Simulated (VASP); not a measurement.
# Sn (Fd-3m) in VASP: a series of runs, part 2 of 2

VASP 6.6.1.

### Step 4. Single point, r2SCAN

POSCAR reads:

```
Sn
1.0
    0.0000000000      3.2840539572      3.2840539572
    3.2840539572      0.0000000000      3.2840539572
    3.2840539572      3.2840539572      0.0000000000
Sn
2
Direct
    0.5000000000      0.5000000000      0.5000000000
    0.7500000000      0.7500000000      0.7500000000
```

INCAR.step1 reads:

```
SYSTEM = Sn
ALGO = Normal
EDIFF = 1E-4
ENCUT = 520
GGA = PE
ISMEAR = -1
LASPH = .True.
LCHARG = .False.
LREAL = .False.
LWAVE = .True.
NBANDS = 21
NELM = 80
PREC = Accurate
SIGMA = 0.1
```

INCAR.step2 reads:

```
SYSTEM = Sn
ALGO = Normal
EDIFF = 1E-6
ENCUT = 520
ISIF = 2
ISMEAR = -1
ISTART = 1
LASPH = .True.
LCHARG = .True.
LELF = .True.
LMIXTAU = .True.
LREAL = .False.
LVHAR = .True.
LWAVE = .False.
METAGGA = R2SCAN
NBANDS = 21
NELM = 80
PREC = Accurate
SIGMA = 0.1
```

KPOINTS reads:

```
k-points
0
Gamma
  9 9 9
  0 0 0
```

Potentials or basis: VASP PAW PBE potentials, release 64 (Sn_d).

Command:

```
$ cat potpaw_PBE.64/Sn_d/POTCAR > POTCAR
$ cp INCAR.step1 INCAR
$ mpirun -np 1 vasp_std > vasp.out
$ cp INCAR.step2 INCAR
$ mpirun -np 1 vasp_std > vasp.out
```

OUTCAR:

```text
SYSTEM = Sn
   EDIFF = 1E-6
   ENCUT = 520
   ISIF = 2
   ISMEAR = -1
   ISTART = 1
   LASPH = .True.
   LREAL = .False.
   METAGGA = R2SCAN
   NELM = 80
   PREC = Accurate

 ion  position               nearest neighbor table
   1  0.500  0.500  0.500-   2 2.84   2 2.84   2 2.84   2 2.84
   2  0.750  0.750  0.750-   1 2.84   1 2.84   1 2.84   1 2.84

  LATTYP: Found a face centered cubic cell.
 ALAT       =     6.5681079144

  Lattice vectors:

 A1 = (   0.0000000000,   3.2840539572,   3.2840539572)
 A2 = (   3.2840539572,   0.0000000000,   3.2840539572)
 A3 = (   3.2840539572,   3.2840539572,   0.0000000000)

Analysis of symmetry for initial positions (statically):
=====================================================================
 Subroutine PRICEL returns:
 Original cell was already a primitive cell.

 Routine SETGRP: Setting up the symmetry group for a
 face centered cubic supercell.

 Subroutine GETGRP returns: Found 48 space group operations
 (whereof 24 operations were pure point group operations)
 out of a pool of 48 trial point group operations.

The static configuration has the point symmetry T_d .
 The point group associated with its full space group is O_h .

Analysis of symmetry for dynamics (positions and initial velocities):
=====================================================================
 Subroutine PRICEL returns:
 Original cell was already a primitive cell.

 Routine SETGRP: Setting up the symmetry group for a
 face centered cubic supercell.

 Subroutine GETGRP returns: Found 48 space group operations
 (whereof 24 operations were pure point group operations)
 out of a pool of 48 trial point group operations.

The dynamic configuration has the point symmetry T_d .
 The point group associated with its full space group is O_h .

 Subroutine INISYM returns: Found 48 space group operations
 (whereof 24 operations are pure point group operations),
 and found     1 'primitive' translations

----------------------------------------------------------------------------------------

                                     Primitive cell

  volume of cell :      70.8371

  direct lattice vectors                    reciprocal lattice vectors
     0.000000000  3.284053957  3.284053957    -0.152250848  0.152250848  0.152250848
     3.284053957  0.000000000  3.284053957     0.152250848 -0.152250848  0.152250848
     3.284053957  3.284053957  0.000000000     0.152250848  0.152250848 -0.152250848

  length of vectors
     4.644353646  4.644353646  4.644353646     0.263706204  0.263706204  0.263706204

  position of ions in fractional coordinates (direct lattice)
     0.500000000  0.500000000  0.500000000
     0.750000000  0.750000000  0.750000000

  ion indices of the primitive-cell ions
   primitive index   ion index
                 1           1
                 2           2

----------------------------------------------------------------------------------------

 KPOINTS: k-points

Automatic generation of k-mesh.
 Grid dimensions read from file:
 generate k-points for:    9    9    9

 Generating k-lattice:

  Cartesian coordinates                     Fractional coordinates (reciprocal lattice)
    -0.016916761  0.016916761  0.016916761     0.111111111  0.000000000  0.000000000
     0.016916761 -0.016916761  0.016916761     0.000000000  0.111111111  0.000000000
     0.016916761  0.016916761 -0.016916761     0.000000000  0.000000000  0.111111111

  Length of vectors
     0.029300689  0.029300689  0.029300689

  Shift w.r.t. Gamma in fractional coordinates (k-lattice)
     0.000000000  0.000000000  0.000000000

 Subroutine IBZKPT returns following result:
 ===========================================

 Found     35 irreducible k-points:

 Following reciprocal coordinates:
            Coordinates               Weight
  0.000000  0.000000  0.000000      1.000000
  0.111111  0.000000  0.000000      8.000000
  0.222222  0.000000  0.000000      8.000000
  0.333333  0.000000  0.000000      8.000000
  0.444444  0.000000  0.000000      8.000000
  0.111111  0.111111  0.000000      6.000000
[... 16 lines left out ...]
 -0.333333  0.333333  0.000000     12.000000
  0.444444  0.444444  0.000000      6.000000
 [... further k-points ...]
   k-points           NKPTS =     35   k-points in BZ     NKDIM =     35   number of bands    NBANDS=     21
   number of dos      NEDOS =    301   number of ions     NIONS =      2
   total plane-waves  NPLWV =  46656
   dimension x,y,z NGX =    36 NGY =   36 NGZ =   36
   dimension x,y,z NGXF=    72 NGYF=   72 NGZF=   72
   ions per type =               2
   NGX,Y,Z   is equivalent  to a cutoff of  12.89, 12.89, 12.89 a.u.
   NGXF,Y,Z  is equivalent  to a cutoff of  25.77, 25.77, 25.77 a.u.
 SYSTEM =  Sn
   PREC   = accura    normal or accurate (medium, high low for compatibility)
   ISTART =      1    job   : 0-new  1-cont  2-samecut
   ICHARG =      0    charge: 1-file 2-atom 10-const
   ISPIN  =      1    spin polarized calculation?
   LNONCOLLINEAR =      F non collinear calculations
   LSORBIT =      F    spin-orbit coupling
   LASPH  =      T    aspherical Exc in radial PAW
   ENCUT  =  520.0 eV  38.22 Ry    6.18 a.u.   8.64  8.64  8.64*2*pi/ulx,y,z
   NELM   =     80;   NELMIN=  2; NELMDL=  0     # of ELM steps
   EDIFF  = 0.1E-05   stopping-criterion for ELM
   LREAL  =      F    real-space projection
   EDIFFG = 0.1E-04   stopping-criterion for IOM
   NSW    =      0    number of steps for IOM
   IBRION =     -1    ionic relax: 0-MD 1-quasi-New 2-CG
   NFREE  =      0    steps in history (QN), initial steepest desc. (CG)
   ISIF   =      2    stress and relaxation
   ISYM   =      2    0-nonsym 1-usesym 2-fastsym
   POTIM  = 0.5000    time-step for ionic-motion
   TEBEG  =    0.0;   TEEND  =   0.0 temperature during run
   PSTRESS=    0.0 pullay stress
   NELECT =      28.0000    total number of electrons
   NUPDOWN=      -1.0000    fix difference up-down
   EMIN   =  10.00;   EMAX   =-10.00  energy-range for DOS
   EFERMI =   0.00;   METHOD = LEGACY
   ISMEAR =    -1;   SIGMA  =   0.10  broadening in eV -4-tet -1-fermi 0-gaus
   EFERMI_NEDOS =   21; number of points for ismear=-14 and -15
   IALGO  =     38    algorithm
   IMIX   =      4    mixing-type and parameters
     AMIX     =   0.40;   BMIX     =  1.00
     AMIX_MAG =   1.60;   BMIX_MAG =  1.00
  volume/ion in A,a.u.               =      35.42       239.02
  Fermi-wavevector in a.u.,A,eV,Ry     =   1.201454  2.270419 19.639904  1.443492
  Thomas-Fermi vector in A             =   2.337263
   LORBIT       =      0    0 simple, 1 ext, 2 COOP (PROOUT), +10 PAW based schemes
   METAGGA = R2SCAN    functional components
   LHFCALC =     F    Hartree Fock is set to
   AEXX    =    0.0000 exact exchange contribution
   IVDW    =     0    specifies the selected vdW correction
   LEPSILON=     F    determine dielectric tensor
   LRPA    =     F    only Hartree local field effects (RPA)
 non-spin polarized calculation
  energy-cutoff  :      520.00
  volume of cell :       70.84
 maximum number of plane-waves:      1932
   NGX = 17   NGY = 17   NGZ = 17

 number of electron      27.9999984 magnetization

 Free energy of the ion-electron system (eV)
  ---------------------------------------------------
  ext. energy  EPLUGINS =         0.00000000
  ---------------------------------------------------
  free energy    TOTEN  =       -49.49387033 eV

  energy without entropy =      -49.48875027  energy(sigma->0) =      -49.49131030

 E-fermi :   5.1935     XC(G=0):  -9.4224

 val. band max:        4.9724158261   @ k =   0.1111   0.0000   0.0000
 cond. band min:       5.2048287864   @ k =   0.0000   0.0000   0.0000
 fundamental gap:      0.2324129602
 Fermi energy:         5.1935409400

 k-point     1 :       0.0000    0.0000    0.0000
  band No.  band energies     occupation
      1     -17.1338      2.00000
      2     -17.1337      2.00000
      3     -17.1337      2.00000
      4     -17.0721      2.00000
      5     -17.0721      2.00000
      6     -16.7776      2.00000
[... 13 lines left out ...]
     20      13.3780      0.00000
     21      13.3780      0.00000

 k-point     2 :       0.1111    0.0000    0.0000
  band No.  band energies     occupation
      1     -17.1422      2.00000
      2     -17.1422      2.00000
      3     -17.1309      2.00000
      4     -17.0601      2.00000
      5     -17.0601      2.00000
      6     -16.7931      2.00000
[... 520 lines left out ...]
 k-point    24 :       0.4444    0.4444    0.0000
  band No.  band energies     occupation
      1     -17.1824      2.00000
      2     -17.1824      2.00000
      3     -17.0782      2.00000
      4     -17.0209      2.00000
      5     -16.9421      2.00000
      6     -16.8883      2.00000
[... 13 lines left out ...]
     20      15.3689      0.00000
     21      15.7042      0.00000

 [... further k-points ...]
[... 5 lines left out ...]
  --------------------------------------------------------------------------------------
  -------------------------------------------------------------------------------------
  Total       -0.0117946     -0.0117946     -0.0117946     -0.0000000      0.0000000     -0.0000000
  in kB       -0.2667680     -0.2667680     -0.2667680     -0.0000000      0.0000000     -0.0000000
  external PRESSURE =      -0.2667680 kB  Pullay stress =       0.0000000 kB

 VOLUME and BASIS-vectors are now :
 -----------------------------------------------------------------------------
  energy-cutoff  :      520.00
  volume of cell :       70.84
      direct lattice vectors                 reciprocal lattice vectors
     0.000000000  3.284053957  3.284053957    -0.152250848  0.152250848  0.152250848
     3.284053957  0.000000000  3.284053957     0.152250848 -0.152250848  0.152250848
     3.284053957  3.284053957  0.000000000     0.152250848  0.152250848 -0.152250848

 POSITION                                       TOTAL-FORCE (eV/Angst)
 -----------------------------------------------------------------------------------
      3.28405      3.28405      3.28405         0.000000      0.000000      0.000000
      4.92608      4.92608      4.92608        -0.000000     -0.000000     -0.000000
 -----------------------------------------------------------------------------------
    total drift:                                0.000000      0.000000      0.000000

  FREE ENERGIE OF THE ION-ELECTRON SYSTEM (eV)
  ---------------------------------------------------
  free  energy   TOTEN  =       -49.4938703281 eV

  energy  without entropy=      -49.4887502708  energy(sigma->0) =      -49.49131030
```

Wall time 2.4 min (1 thread of Intel Xeon Platinum 8488C (Sapphire Rapids), shared host); peak memory 0.22 GiB.

What came out:

| Property | Result |
| --- | --- |
| Free energy | -49.4939 eV |
| Pressure | 0.0 GPa |
| Band gap on the k mesh | zero (filled and empty bands touch) |

Levels at points of the mesh, in eV from the Fermi level:
```
           k point  band 11  band 12  band 13  band 14  band 15  band 16  band 17  band 18
(0.00, 0.00, 0.00)   -10.88    -0.62     0.01     0.01     0.01     2.23     2.23     2.23
```

Caveat: the PAW data sets were made with another functional, which shifts forces and pressure a little; spin-orbit coupling is left out, which moves the levels of the heavy elements.

### Step 5. Single point, r2SCAN (31.17 Å³/atom)

This run uses another cell than the first one, of 31.17 Å³/atom.

POSCAR reads:

```
Sn
1.0
    0.0000000000      3.1470562685      3.1470562685
    3.1470562685      0.0000000000      3.1470562685
    3.1470562685      3.1470562685      0.0000000000
Sn
2
Direct
    0.5000000000      0.5000000000      0.5000000000
    0.7500000000      0.7500000000      0.7500000000
```

INCAR.step1 reads:

```
ALGO = Normal
EDIFF = 1E-4
ENCUT = 520
GGA = PE
ISMEAR = -1
LASPH = True
LCHARG = False
LREAL = False
LWAVE = True
NBANDS = 21
NELM = 100
PREC = Accurate
SIGMA = 0.1
```

INCAR.step2 reads:

```
ALGO = Normal
EDIFF = 1E-6
ENCUT = 520
ISIF = 2
ISMEAR = -1
ISTART = 1
LASPH = True
LCHARG = False
LMIXTAU = True
LREAL = False
LWAVE = False
METAGGA = R2SCAN
NBANDS = 21
NELM = 100
PREC = Accurate
SIGMA = 0.1
```

KPOINTS reads:

```
k-points
0
Gamma
  14 14 14
```

Command:

```
$ cat potpaw_PBE.64/Sn_d/POTCAR > POTCAR
$ cp INCAR.step1 INCAR
$ mpirun -np 1 vasp_std > vasp.out
$ cp INCAR.step2 INCAR
$ mpirun -np 1 vasp_std > vasp.out
```

It took 5.9 min on 1 thread of Intel Xeon Platinum 8488C (Sapphire Rapids), shared host; peak memory 0.28 GiB.

It converged, with:

| Property | Result |
| --- | --- |
| Free energy | -49.3211 eV |
| Pressure | 7.4 GPa |
| Band gap on the k mesh | 0.33 eV |

Levels at points of the mesh, in eV from the valence-band top:
| k point | band 12 | band 13 | band 14 | band 15 | band 16 | band 17 |
| --- | --- | --- | --- | --- | --- | --- |
| (0.00, 0.00, 0.00) | 0.00 | 0.00 | 0.00 | 0.33 | 2.21 | 2.21 |
| (0.50, 0.00, 0.00) | -7.02 | -1.43 | -1.43 | 0.35 | 3.38 | 3.38 |
| (0.50, 0.50, 0.00) | -8.22 | -3.02 | -3.02 | 0.80 | 0.80 | 8.77 |

Caveat: the cell stands under pressure; the PAW data sets were made with another functional, which shifts forces and pressure a little; spin-orbit coupling is left out, which moves the levels of the heavy elements. A k mesh can miss the band edges.

### Step 6. Summary

| cell | k mesh | gap on the mesh (eV) | pressure (GPa) |
| --- | --- | --- | --- |
| a = 4.644 Å, angles 60.0°, 2 atoms | 12 × 12 × 12 | none | 0.0 |
| a = 4.644 Å, angles 60.0°, 2 atoms | 14 × 14 × 14 | none | 0.0 |
| a = 4.644 Å, angles 60.0°, 2 atoms | 9 × 9 × 9 | none | 0.0 |
| a = 4.451 Å, angles 60.0°, 2 atoms | 14 × 14 × 14 | 0.33 | 7.4 |

Alike in all rows: task single point; level r2SCAN; potentials or basis VASP PAW PBE potentials, release 64 (Sn_d); no spin polarisation; cutoff (eV) 520; smearing fermi-dirac 0.1 eV.

Caveats: the PAW data sets were made with another functional, which shifts forces and pressure a little; spin-orbit coupling is left out, which moves the levels of the heavy elements; the cell stands under pressure (at least some runs).

Absolute energies hang on the potentials; compare differences alone.

The gap in the log of VASP goes by the Fermi energy; the results here count the filled bands.